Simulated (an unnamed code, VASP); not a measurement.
**SnO2 in VASP and in the unnamed code**

```
Sn O
1.0
     4.76844    0.00000    0.00000
     0.00000    4.76844    0.00000
     0.19274    0.00000    3.21240
Sn O
2 4
Direct
  0.50000 0.50000 0.50000
  0.00000 0.00000 0.00000
  0.19599 0.80825 0.49222
  0.80401 0.19175 0.50778
  0.30401 0.30825 0.00778
  0.69599 0.69175 0.99222
```

Change from the starting cell: shear of c along a, cell held, atoms relaxed: +6.0 %.

Alike in both runs: functional PBEsol; k mesh 6 × 6 × 8; occupations gaussian, width 0.02 eV; no spin polarisation.

The unnamed code relaxed the structure, and its values are those at the end. VASP's run is a single point on that final structure, the one shown.

|  | VASP | unnamed code |
| --- | --- | --- |
| version | VASP 6.6.1 | unnamed code |
| potentials or method | VASP PAW PBE potentials, release 64 (Sn_d, O) | scalar-relativistic, plane waves, PAW |
| plane-wave cutoff (eV) | 520 | 420 |
| valence electrons in the cell | 52 | 52 |

VASP gave:

```
gap on the k mesh at the Fermi level (eV) : 0.88
least direct gap on the mesh (eV)         : 0.88
pressure (GPa)                            : 0.6
rms of the force components (eV/Å)        : 0.008
```

What did the unnamed code give for the same quantities?

gap on the k mesh at the Fermi level (eV): 0.88; least direct gap on the mesh (eV): 0.88; pressure (GPa): 0.0; rms of the force components (eV/Å): 0.002.

VASP's potentials were made for PBE, not for PBEsol. The unnamed code's warnings: stress scf threshold loose.
